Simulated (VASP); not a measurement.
# SrTiO3 (Pm-3m) in VASP: notebook

Aim: see how the results for SrTiO3 move with the level of theory and the settings. Levels: PBEsol, r2SCAN. Tasks: single point.

Everything below comes from runs of VASP 6.6.1. Logs are shortened: lines on timing, memory, paths and dates and some standing lists are left out, and cuts for length are marked.

### Step 1. The cell of the first run

Symmetry: Pm-3m, No. 221, cubic system. The conventional cell has a = 3.891 Å, b = 3.891 Å, c = 3.891 Å, α = 90.00°, β = 90.00°, γ = 90.00°. Sr (site symmetry m-3m) has 12 O at 2.75 Å and 8 Ti at 3.37 Å within 3.6 Å. Within 2.6 Å of Ti (site symmetry m-3m) lie 6 O at 1.95 Å. O (site symmetry 4/mmm) has 2 Ti at 1.95 Å within 2.6 Å.

### Step 2. Single point, PBEsol

INCAR

```
  ALGO = Normal
  EDIFF = 1E-6
  ENCUT = 520
  GGA = PS
  ISIF = 2
  ISMEAR = -1
  LASPH = True
  LCHARG = False
  LREAL = Auto
  LWAVE = False
  NBANDS = 186
  NELM = 80
  PREC = Accurate
  SIGMA = 0.05
```

KPOINTS

```
k-points
0
Gamma
  1 1 1
```

POSCAR

```
SrTiO3
1.0
    7.7828210000      0.0000000000      0.0000000000
    0.0000000000      7.7828210000      0.0000000000
    0.0000000000      0.0000000000      7.7828210000
Sr Ti O
8 8 24
Direct
    0.0000000000      0.0000000000      0.0000000000
    0.0000000000      0.0000000000      0.5000000000
    0.0000000000      0.5000000000      0.0000000000
    0.0000000000      0.5000000000      0.5000000000
    0.5000000000      0.0000000000      0.0000000000
    0.5000000000      0.0000000000      0.5000000000
    0.5000000000      0.5000000000      0.0000000000
    0.5000000000      0.5000000000      0.5000000000
    0.2500000000      0.2500000000      0.2500000000
    0.2500000000      0.2500000000      0.7500000000
    0.2500000000      0.7500000000      0.2500000000
    0.2500000000      0.7500000000      0.7500000000
    0.7500000000      0.2500000000      0.2500000000
    0.7500000000      0.2500000000      0.7500000000
    0.7500000000      0.7500000000      0.2500000000
    0.7500000000      0.7500000000      0.7500000000
    0.2500000000      0.2500000000      0.0000000000
    0.2500000000      0.2500000000      0.5000000000
    0.2500000000      0.7500000000      0.0000000000
    0.2500000000      0.7500000000      0.5000000000
    0.7500000000      0.2500000000      0.0000000000
    0.7500000000      0.2500000000      0.5000000000
    0.7500000000      0.7500000000      0.0000000000
    0.7500000000      0.7500000000      0.5000000000
    0.0000000000      0.2500000000      0.2500000000
    0.0000000000      0.2500000000      0.7500000000
    0.0000000000      0.7500000000      0.2500000000
    0.0000000000      0.7500000000      0.7500000000
    0.5000000000      0.2500000000      0.2500000000
    0.5000000000      0.2500000000      0.7500000000
    0.5000000000      0.7500000000      0.2500000000
    0.5000000000      0.7500000000      0.7500000000
    0.2500000000      0.0000000000      0.2500000000
    0.2500000000      0.0000000000      0.7500000000
    0.2500000000      0.5000000000      0.2500000000
    0.2500000000      0.5000000000      0.7500000000
    0.7500000000      0.0000000000      0.2500000000
    0.7500000000      0.0000000000      0.7500000000
    0.7500000000      0.5000000000      0.2500000000
    0.7500000000      0.5000000000      0.7500000000
```

Potentials or basis: VASP PAW PBE potentials, release 64 (Sr_sv, Ti_sv, O).

The run is started by

```bash
$ cat potpaw_PBE.64/Sr_sv/POTCAR potpaw_PBE.64/Ti_sv/POTCAR potpaw_PBE.64/O/POTCAR > POTCAR
$ mpirun -np 1 vasp_gam > vasp.out
```

OUTCAR:

```text
EDIFF = 1E-6
   ENCUT = 520
   GGA = PS
   ISIF = 2
   ISMEAR = -1
   LASPH = True
   LREAL = Auto
   NELM = 80
   PREC = Accurate

 ion  position               nearest neighbor table
   1  0.000  0.000  0.000-  17 2.75  19 2.75  21 2.75  23 2.75  25 2.75  26 2.75  27 2.75  28 2.75
                            33 2.75  34 2.75  37 2.75  38 2.75  13 3.37  14 3.37  15 3.37  16 3.37
   2  0.000  0.000  0.500-  18 2.75  20 2.75  22 2.75  24 2.75  25 2.75  26 2.75  27 2.75  28 2.75
                            33 2.75  34 2.75  37 2.75  38 2.75  13 3.37  14 3.37  15 3.37  16 3.37
   3  0.000  0.500  0.000-  17 2.75  19 2.75  21 2.75  23 2.75  25 2.75  26 2.75  27 2.75  28 2.75
                            35 2.75  36 2.75  39 2.75  40 2.75  13 3.37  14 3.37  15 3.37  16 3.37
   4  0.000  0.500  0.500-  18 2.75  20 2.75  22 2.75  24 2.75  25 2.75  26 2.75  27 2.75  28 2.75
                            35 2.75  36 2.75  39 2.75  40 2.75  13 3.37  14 3.37  15 3.37  16 3.37
   5  0.500  0.000  0.000-  17 2.75  19 2.75  21 2.75  23 2.75  29 2.75  30 2.75  31 2.75  32 2.75
                            33 2.75  34 2.75  37 2.75  38 2.75  13 3.37  14 3.37  15 3.37  16 3.37
   6  0.500  0.000  0.500-  18 2.75  20 2.75  22 2.75  24 2.75  29 2.75  30 2.75  31 2.75  32 2.75
                            33 2.75  34 2.75  37 2.75  38 2.75  13 3.37  14 3.37  15 3.37  16 3.37
   7  0.500  0.500  0.000-  17 2.75  19 2.75  21 2.75  23 2.75  29 2.75  30 2.75  31 2.75  32 2.75
                            35 2.75  36 2.75  39 2.75  40 2.75  13 3.37  14 3.37  15 3.37  16 3.37
   8  0.500  0.500  0.500-  18 2.75  20 2.75  22 2.75  24 2.75  29 2.75  30 2.75  31 2.75  32 2.75
                            35 2.75  36 2.75  39 2.75  40 2.75  13 3.37  14 3.37  15 3.37  16 3.37
   9  0.250  0.250  0.250-  17 1.95  18 1.95  25 1.95  29 1.95  33 1.95  35 1.95   7 3.37   8 3.37
[... 37 lines left out ...]
  39  0.750  0.500  0.250-  13 1.95  15 1.95   7 2.75   8 2.75   3 2.75   4 2.75
  40  0.750  0.500  0.750-  14 1.95  16 1.95   7 2.75   8 2.75   3 2.75   4 2.75

  LATTYP: Found a simple cubic cell.
 ALAT       =     7.7828210000

  Lattice vectors:

 A1 = (   7.7828210000,   0.0000000000,   0.0000000000)
 A2 = (   0.0000000000,   7.7828210000,   0.0000000000)
 A3 = (   0.0000000000,   0.0000000000,   7.7828210000)

Analysis of symmetry for initial positions (statically):
=====================================================================
 Subroutine PRICEL returns following result:

  LATTYP: Found a simple cubic cell.
 ALAT       =     3.8914105000

  Lattice vectors:

 A1 = (   3.8914105000,   0.0000000000,   0.0000000000)
 A2 = (   0.0000000000,   3.8914105000,   0.0000000000)
 A3 = (   0.0000000000,   0.0000000000,   3.8914105000)

   8 primitive cells build up your supercell.

 Routine SETGRP: Setting up the symmetry group for a
 simple cubic supercell.

 Subroutine GETGRP returns: Found 48 space group operations
 (whereof 48 operations were pure point group operations)
 out of a pool of 48 trial point group operations.

The static configuration has the point symmetry O_h .

Analysis of symmetry for dynamics (positions and initial velocities):
=====================================================================
 Subroutine PRICEL returns following result:

  LATTYP: Found a simple cubic cell.
 ALAT       =     3.8914105000

  Lattice vectors:

 A1 = (   3.8914105000,   0.0000000000,   0.0000000000)
 A2 = (   0.0000000000,   3.8914105000,   0.0000000000)
 A3 = (   0.0000000000,   0.0000000000,   3.8914105000)

   8 primitive cells build up your supercell.

 Routine SETGRP: Setting up the symmetry group for a
 simple cubic supercell.

 Subroutine GETGRP returns: Found 48 space group operations
 (whereof 48 operations were pure point group operations)
 out of a pool of 48 trial point group operations.

The dynamic configuration has the point symmetry O_h .

 Subroutine INISYM returns: Found 48 space group operations
 (whereof 48 operations are pure point group operations),
 and found     8 'primitive' translations

----------------------------------------------------------------------------------------

                                     Primitive cell

  volume of cell :      58.9279

  direct lattice vectors                    reciprocal lattice vectors
     3.891410500  0.000000000  0.000000000     0.256976230  0.000000000  0.000000000
     0.000000000  3.891410500  0.000000000     0.000000000  0.256976230  0.000000000
     0.000000000  0.000000000  3.891410500     0.000000000  0.000000000  0.256976230

  length of vectors
     3.891410500  3.891410500  3.891410500     0.256976230  0.256976230  0.256976230

  position of ions in fractional coordinates (direct lattice)
     0.000000000  0.000000000  0.000000000
     0.500000000  0.500000000  0.500000000
     0.500000000  0.500000000  0.000000000
     0.000000000  0.500000000  0.500000000
     0.500000000  0.000000000  0.500000000

  ion indices of the primitive-cell ions
   primitive index   ion index
                 1           1
                 2           9
                 3          17
                 4          25
                 5          33

----------------------------------------------------------------------------------------

 KPOINTS: k-points

Automatic generation of k-mesh.
 Grid dimensions read from file:
 generate k-points for:    1    1    1

 Generating k-lattice:

  Cartesian coordinates                     Fractional coordinates (reciprocal lattice)
     0.128488115  0.000000000  0.000000000     1.000000000  0.000000000  0.000000000
     0.000000000  0.128488115  0.000000000     0.000000000  1.000000000  0.000000000
     0.000000000  0.000000000  0.128488115     0.000000000  0.000000000  1.000000000

  Length of vectors
     0.128488115  0.128488115  0.128488115

  Shift w.r.t. Gamma in fractional coordinates (k-lattice)
     0.000000000  0.000000000  0.000000000

 Subroutine IBZKPT returns following result:
 ===========================================

 Found      1 irreducible k-points:

 Following reciprocal coordinates:
            Coordinates               Weight
  0.000000  0.000000  0.000000      1.000000
   k-points           NKPTS =      1   k-points in BZ     NKDIM =      1   number of bands    NBANDS=    186
   number of dos      NEDOS =    301   number of ions     NIONS =     40
   total plane-waves  NPLWV = 216000
   dimension x,y,z NGX =    60 NGY =   60 NGZ =   60
   dimension x,y,z NGXF=   120 NGYF=  120 NGZF=  120
   ions per type =               8   8  24
   NGX,Y,Z   is equivalent  to a cutoff of  12.82, 12.82, 12.82 a.u.
   NGXF,Y,Z  is equivalent  to a cutoff of  25.63, 25.63, 25.63 a.u.
 SYSTEM =  unknown system
   PREC   = accura    normal or accurate (medium, high low for compatibility)
   ISTART =      0    job   : 0-new  1-cont  2-samecut
   ICHARG =      2    charge: 1-file 2-atom 10-const
   ISPIN  =      1    spin polarized calculation?
   LNONCOLLINEAR =      F non collinear calculations
   LSORBIT =      F    spin-orbit coupling
   LASPH  =      T    aspherical Exc in radial PAW
   ENCUT  =  520.0 eV  38.22 Ry    6.18 a.u.  14.47 14.47 14.47*2*pi/ulx,y,z
   NELM   =     80;   NELMIN=  2; NELMDL= -5     # of ELM steps
   EDIFF  = 0.1E-05   stopping-criterion for ELM
   LREAL  =      T    real-space projection
   EDIFFG = 0.1E-04   stopping-criterion for IOM
   NSW    =      0    number of steps for IOM
   IBRION =     -1    ionic relax: 0-MD 1-quasi-New 2-CG
   NFREE  =      0    steps in history (QN), initial steepest desc. (CG)
   ISIF   =      2    stress and relaxation
   ISYM   =      2    0-nonsym 1-usesym 2-fastsym
   POTIM  = 0.5000    time-step for ionic-motion
   TEBEG  =    0.0;   TEEND  =   0.0 temperature during run
   PSTRESS=    0.0 pullay stress
   NELECT =     320.0000    total number of electrons
   NUPDOWN=      -1.0000    fix difference up-down
   EMIN   =  10.00;   EMAX   =-10.00  energy-range for DOS
   EFERMI =   0.00;   METHOD = LEGACY
   ISMEAR =    -1;   SIGMA  =   0.05  broadening in eV -4-tet -1-fermi 0-gaus
   EFERMI_NEDOS =   21; number of points for ismear=-14 and -15
   IALGO  =     38    algorithm
   IMIX   =      4    mixing-type and parameters
     AMIX     =   0.40;   BMIX     =  1.00
     AMIX_MAG =   1.60;   BMIX_MAG =  1.00
  volume/ion in A,a.u.               =      11.79        79.53
  Fermi-wavevector in a.u.,A,eV,Ry     =   1.438758  2.718859 28.164398  2.070025
  Thomas-Fermi vector in A             =   2.557689
   LORBIT       =      0    0 simple, 1 ext, 2 COOP (PROOUT), +10 PAW based schemes
   GGA     = PS    functional components
   LHFCALC =     F    Hartree Fock is set to
   AEXX    =    0.0000 exact exchange contribution
   IVDW    =     0    specifies the selected vdW correction
   LEPSILON=     F    determine dielectric tensor
   LRPA    =     F    only Hartree local field effects (RPA)
 non-spin polarized calculation
  energy-cutoff  :      520.00
  volume of cell :      471.42
 maximum number of plane-waves:      6399
 NGX is ok and might be reduce to    60

 number of electron     320.0000100 magnetization

 Free energy of the ion-electron system (eV)
  ---------------------------------------------------
  ext. energy  EPLUGINS =         0.00000000
  ---------------------------------------------------
  free energy    TOTEN  =      -329.79601432 eV

  energy without entropy =     -329.79600807  energy(sigma->0) =     -329.79601119

 E-fermi :   4.9507     XC(G=0): -11.5965

 val. band max:        4.2335333866   @ k =   0.0000   0.0000   0.0000
 cond. band min:       5.6630852404   @ k =   0.0000   0.0000   0.0000
 fundamental gap:      1.4295518538
 Fermi energy:         4.9506574212

 k-point     1 :       0.0000    0.0000    0.0000
  band No.  band energies     occupation
      1     -52.4503      2.00000
      2     -52.4487      2.00000
      3     -52.4487      2.00000
      4     -52.4487      2.00000
      5     -52.4471      2.00000
      6     -52.4471      2.00000
[... 164 lines left out ...]
    171       7.7111      0.00000
    172       7.7111      0.00000
 [bands above 172 left out]

------------------------ aborting loop because EDIFF is reached ----------------------------------------

  FORCE on cell =-STRESS in cart. coord.  units (eV):
  Direction    XX          YY          ZZ          XY          YZ          ZX
  --------------------------------------------------------------------------------------
  -------------------------------------------------------------------------------------
  Total        9.5463147      9.5463147      9.5463147      0.0000000      0.0000000      0.0000000
  in kB       32.4440605     32.4440605     32.4440605      0.0000000      0.0000000      0.0000000
  external PRESSURE =      32.4440605 kB  Pullay stress =       0.0000000 kB

 VOLUME and BASIS-vectors are now :
 -----------------------------------------------------------------------------
  energy-cutoff  :      520.00
  volume of cell :      471.42
      direct lattice vectors                 reciprocal lattice vectors
     7.782821000  0.000000000  0.000000000     0.128488115  0.000000000  0.000000000
     0.000000000  7.782821000  0.000000000     0.000000000  0.128488115  0.000000000
     0.000000000  0.000000000  7.782821000     0.000000000  0.000000000  0.128488115

 POSITION                                       TOTAL-FORCE (eV/Angst)
 -----------------------------------------------------------------------------------
      0.00000      0.00000      0.00000        -0.000000      0.000000     -0.000000
      0.00000      0.00000      3.89141        -0.000000      0.000000     -0.000000
      0.00000      3.89141      0.00000         0.000000      0.000000     -0.000000
      0.00000      3.89141      3.89141         0.000000      0.000000      0.000000
      3.89141      0.00000      0.00000         0.000000      0.000000     -0.000000
      3.89141      0.00000      3.89141         0.000000      0.000000     -0.000000
[... 32 lines left out ...]
      5.83712      3.89141      1.94571        -0.000000      0.000000      0.000000
      5.83712      3.89141      5.83712        -0.000000      0.000000     -0.000000
 -----------------------------------------------------------------------------------
    total drift:                                0.000000     -0.000000     -0.000000

  FREE ENERGIE OF THE ION-ELECTRON SYSTEM (eV)
  ---------------------------------------------------
  free  energy   TOTEN  =      -329.7960143162 eV

  energy  without entropy=     -329.7960080719  energy(sigma->0) =     -329.79601119
```

It took 2.7 min on 1 thread of Intel Xeon Platinum 8488C (Sapphire Rapids), shared host; peak memory 0.48 GiB.

What came out:

```yaml
Free_energy: -329.7960 eV
Pressure: 3.2 GPa
Band_gap_on_the_k_mesh: 1.43 eV
```

Caveat: the k points lie up to 0.81 Å⁻¹ apart, too coarse for converged energies, forces and pressures; the PAW data sets were made with another functional, which shifts forces and pressure a little; an odd mesh through Γ misses points on the zone boundary, where band edges can lie.

### Step 3. Single point, r2SCAN

POSCAR is that of step 2.

INCAR.step1

```
ALGO     = Normal         # electronic algorithm
EDIFF    = 1E-4           # SCF threshold, eV
ENCUT    = 520            # plane-wave cutoff, eV
GGA      = PE             # functional
ISMEAR   = -1             # smearing method
LASPH    = T              # aspherical terms in the spheres
LCHARG   = F              # write CHGCAR
LREAL    = Auto         
LWAVE    = T              # write WAVECAR
NBANDS   = 186            # bands
NELM     = 60             # most SCF steps
PREC     = Accurate       # precision mode
SIGMA    = 0.05           # smearing width, eV
```

INCAR.step2

```
ALGO     = Normal         # electronic algorithm
EDIFF    = 1E-6           # SCF threshold, eV
ENCUT    = 520            # plane-wave cutoff, eV
ISIF     = 2              # what is computed and relaxed
ISMEAR   = -1             # smearing method
ISTART   = 1            
LASPH    = T              # aspherical terms in the spheres
LCHARG   = F              # write CHGCAR
LMIXTAU  = T            
LREAL    = Auto         
LWAVE    = F              # write WAVECAR
METAGGA  = R2SCAN         # meta-GGA
NBANDS   = 186            # bands
NELM     = 60             # most SCF steps
PREC     = Accurate       # precision mode
SIGMA    = 0.05           # smearing width, eV
```

KPOINTS is that of step 2.

Potentials or basis: VASP PAW PBE potentials, release 64 (Sr_sv, Ti_sv, O).

The run is started by

```bash
$ cat potpaw_PBE.64/Sr_sv/POTCAR potpaw_PBE.64/Ti_sv/POTCAR potpaw_PBE.64/O/POTCAR > POTCAR
$ cp INCAR.step1 INCAR
$ mpirun -np 1 vasp_gam > vasp.out
$ cp INCAR.step2 INCAR
$ mpirun -np 1 vasp_gam > vasp.out
```

Run time: 8.5 min. Hardware: 1 thread of Intel Xeon Platinum 8488C (Sapphire Rapids), shared host; peak memory 0.56 GiB.

The run converged. Its results:

```yaml
Free_energy: -500.5405 eV
Pressure: 5.8 GPa
Band_gap_on_the_k_mesh: 1.91 eV
```

Levels at points of the mesh, in eV from the valence-band top:
```tsv
k point	band 158	band 159	band 160	band 161	band 162	band 163
(0.00, 0.00, 0.00)	0.00	0.00	0.00	1.91	1.91	1.91
```

Caveat: the k points lie up to 0.81 Å⁻¹ apart, too coarse for converged energies, forces and pressures; the PAW data sets were made with another functional, which shifts forces and pressure a little; an odd mesh through Γ misses points on the zone boundary, where band edges can lie.
